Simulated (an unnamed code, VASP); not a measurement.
InCuO: VASP beside the unnamed code

```
CELL_PARAMETERS angstrom
3.42461 0.00000 0.00000
0.00000 4.12508 0.00000
0.00000 0.00000 6.35407
ATOMIC_POSITIONS crystal
In 0.00000 0.50000 0.17125
In 0.50000 0.00000 0.82875
Cu 0.50000 0.50000 0.50973
Cu 0.00000 0.00000 0.49027
O 0.50000 0.50000 0.95517
O 0.00000 0.00000 0.04483
```

Change from the starting cell: species swapped into the TiClO type (Pmmn, No. 59).

Alike in both runs: functional PBE; k mesh 10 × 8 × 6; occupations gaussian, width 0.1 eV; no spin polarisation.

The unnamed code relaxed the structure, and its values are those at the end. VASP's run is a single point on that final structure, the one shown.

|  | VASP | unnamed code |
| --- | --- | --- |
| version | VASP 6.6.1 | unnamed code |
| potentials or method | VASP PAW PBE potentials, release 64 (In_d, Cu, O) | scalar-relativistic, plane waves, PAW |
| plane-wave cutoff (eV) | 600 | 420 |
| valence electrons in the cell | 60 | 76 |

|  | VASP | unnamed code | unnamed code less VASP |
| --- | --- | --- | --- |
| gap on the k mesh at the Fermi level (eV) | none | none | - |
| pressure (GPa) | 0.4 | 0.0 | -0.36 |
| rms of the force components (eV/Å) | 0.016 | 0.000 | -0.0160 |

A gap of «none» marks a metal or a gap that the smearing closes. VASP's potentials hold 60 valence electrons a cell and the unnamed code's 76, so a difference there can come from the potentials and not from the codes.

Run times:

- unnamed code: 8.9 min of wall time on 1 thread of an Intel Xeon at 2.5 GHz (Skylake/Cascade Lake), started by `dft run input.yaml --threads 1 --pin off --max-ram 2560MiB --backend cpu --events-out ev --progress --plain --runs-dir out`.

Each time is that of a single run on a shared host, so it is rough. The unnamed code's time covers its whole relaxation, of 9 steps. The unnamed code was a development build.
